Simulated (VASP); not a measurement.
Here is a VASP 6.6.1 calculation.

File INCAR:

```
SYSTEM = MnS
PREC = Accurate ; ENCUT = 520
EDIFF = 1E-7 ; ISMEAR = 0
SIGMA = 0.05 ; LREAL = .False.
LASPH = .True. ; NELM = 100
ALGO = Normal ; ISIF = 2
LWAVE = .False. ; LCHARG = .False.
GGA = PE ; NBANDS = 16
```

Contents of KPOINTS:

```
regular mesh
0
Gamma
  12 12 12
  0 0 0
```

The input POSCAR:

```
MnS
1.0
    0.0000000000      2.3302473803      2.3302473803
    2.3302473803      0.0000000000      2.3302473803
    2.3302473803      2.3302473803      0.0000000000
Mn S
1 1
Direct
    0.0000000000      0.0000000000      0.0000000000
    0.5000000000      0.5000000000      0.5000000000
```

Potentials or basis: VASP PAW PBE potentials, release 64 (Mn_pv, S).

The run is started by

```bash
$ cat potpaw_PBE.64/Mn_pv/POTCAR potpaw_PBE.64/S/POTCAR > POTCAR
$ mpirun -np 1 vasp_std > vasp.out
```

**Question.** Estimate the pressure.

**Answer.** 3.4 GPa.

Caveat: the run has no spin polarisation; semilocal functionals often make such compounds metallic where correlation or magnetic order opens a gap, which also shifts bond lengths. Spin polarisation is off, so any magnetic state and its effect on volume and gap are missing.

Cost: the PBE single point behind this (2 atoms in its input) took 45 s (wall time) on one MPI rank of Intel Xeon Platinum 8259CL (Skylake/Cascade Lake). The host was shared with other jobs.
